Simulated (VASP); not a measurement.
A run of VASP 6.6.1:

File INCAR:

```
SYSTEM = Rb3Sn8HSe2
PREC = Accurate
ENCUT = 520
EDIFF = 1E-6
ISMEAR = -1
SIGMA = 0.05
LREAL = .FALSE.
LASPH = .TRUE.
NELM = 60
ALGO = Normal
ISIF = 2
LWAVE = .FALSE.
LCHARG = .FALSE.
GGA = PE
NBANDS = 89
```

Contents of KPOINTS:

```
Automatic mesh
0
G
  3 3 2
  0 0 0
```

Contents of POSCAR:

```
Rb3Sn8HSe2
1.0
    6.2115290000      3.6404210000      0.0000000000
    6.2115290000     -3.6404210000      0.0000000000
    3.6800140000      0.0000000000     -8.9063200000
Rb Se Sn H
3 2 8 1
Direct
    0.0062143298      0.0024194390      0.0044472914
    0.1883785856      0.1947069745      0.3936327237
    0.7964788270      0.8048564295      0.6071975855
    0.4253016518      0.4250541530      0.7648746059
    0.5803221965      0.5692817152      0.2315132400
    0.7008913542      0.2625549640      0.3147034915
    0.7438643912      0.3044355449      0.6877206298
    0.2946398579      0.7444831590      0.6842895831
    0.2596445373      0.7011440232      0.3125903853
    0.3868604755      0.3883342061      0.9864065068
    0.6129744067      0.6098505922      0.0106111166
    0.2793056782      0.2741406162      0.7401502529
    0.7249055137      0.7175058201      0.2629093722
    0.5769205801      0.3316203799      0.1129554069
```

Potentials or basis: VASP PAW PBE potentials, release 64 (Rb_sv, Se, Sn_d, H).

Run with:

```sh
$ cat potpaw_PBE.64/Rb_sv/POTCAR potpaw_PBE.64/Se/POTCAR potpaw_PBE.64/Sn_d/POTCAR potpaw_PBE.64/H/POTCAR > POTCAR
$ mpirun -np 1 vasp_std > vasp.out
```

Hardware: 1 thread of Intel(R) Xeon(R) Processor (Emerald Rapids) (shared host).

Q: Estimate the wall time of this run.

A: Run time: 10 min on 1 thread of Intel(R) Xeon(R) Processor (Emerald Rapids) (shared host), peak memory 0.68 GiB. Counts: scf iterations 17, k points 10.
